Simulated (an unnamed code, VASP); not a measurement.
**Two plane-wave programs on YSi2**

```
CELL_PARAMETERS angstrom
0.00000 3.84342 3.84342
3.84342 0.00000 3.84342
3.84342 3.84342 0.00000
ATOMIC_POSITIONS crystal
Si 0.62500 0.62500 0.62500
Si 0.12500 0.62500 0.62500
Si 0.62500 0.62500 0.12500
Si 0.62500 0.12500 0.62500
Y 0.00000 0.00000 0.00000
Y 0.25000 0.25000 0.25000
```

Alike in both runs: task relaxation of cell and atoms; functional PBE; k mesh 4 × 4 × 4; occupations fermi-dirac, width 0.0187 eV; no spin polarisation.

```csv
,VASP,unnamed code
version,VASP 6.6.1,unnamed code
potentials or method,"VASP PAW PBE potentials, release 64 (Si, Y_sv)",PAW plane waves
plane-wave cutoff (eV),500,420
valence electrons in the cell,38,38
```

|  | VASP | unnamed code | unnamed code less VASP |
| --- | --- | --- | --- |
| gap on the k mesh at the Fermi level, each at its own relaxed structure (eV) | none | none | - |
| relaxed volume (Å³/atom) | 17.73 | 17.75 | +0.021 |
| relaxed length of the cell vector where the two differ most in proportion (Å) | 5.318 | 5.320 | +0.0021 |

A gap of «none» marks a metal or a gap that the smearing closes.

Time and hardware:

- unnamed code: 9.3 s of wall time on 1 thread of an Arm Neoverse V1, started by `dft run input.yaml --threads 1 --pin off --max-ram 2560MiB --backend cpu --events-out ev --progress --plain --runs-dir out`.

Each run was timed once on a shared host, so it is rough. The unnamed code's time covers its whole relaxation, of 5 steps. The unnamed code was a development build. These times show the scale of the cost.
